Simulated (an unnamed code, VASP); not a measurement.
SiBr7: VASP beside the unnamed code

```
CELL_PARAMETERS angstrom
4.49160 2.59323 3.66748
-4.49160 2.59323 3.66748
0.00000 -5.18646 3.66748
ATOMIC_POSITIONS crystal
Si 0.00000 0.00000 0.00000
Br 0.86136 0.13864 0.50000
Br 0.50000 0.86136 0.13864
Br 0.13864 0.50000 0.86136
Br 0.13864 0.86136 0.50000
Br 0.50000 0.13864 0.86136
Br 0.86136 0.50000 0.13864
Br 0.50000 0.50000 0.50000
```

Alike in both runs: functional PBE; k mesh 6 × 6 × 6; occupations gaussian, width 0.1 eV; no spin polarisation.

The unnamed code relaxed the structure, and its values are those at the end. VASP's run is a single point on that final structure, the one shown.

|  | VASP | unnamed code |
| --- | --- | --- |
| version | VASP 6.6.1 | unnamed code |
| potentials or method | VASP PAW PBE potentials, release 64 (Si, Br) | scalar-relativistic, plane waves, PAW |
| plane-wave cutoff (eV) | 520 | 420 |
| valence electrons in the cell | 53 | 53 |

|  | VASP | unnamed code | unnamed code less VASP |
| --- | --- | --- | --- |
| gap on the k mesh at the Fermi level (eV) | none | none | - |
| pressure (GPa) | 0.0 | 0.0 | +0.01 |

A gap of «none» marks a metal or a gap that the smearing closes. With one functional, cell and mesh, what is left measures potentials, basis and numerics.

Run times:

- unnamed code: 32 s of wall time on 1 thread of an Intel Xeon 6975P-C (Granite Rapids), started by `dft run input.yaml --threads 1 --pin off --max-ram 2560MiB --backend cpu --events-out ev --progress --plain --runs-dir out`.

Each run was timed once on a host shared with other jobs, which can slow it. The unnamed code's time covers its whole relaxation, of 4 steps. The unnamed code was a development build.
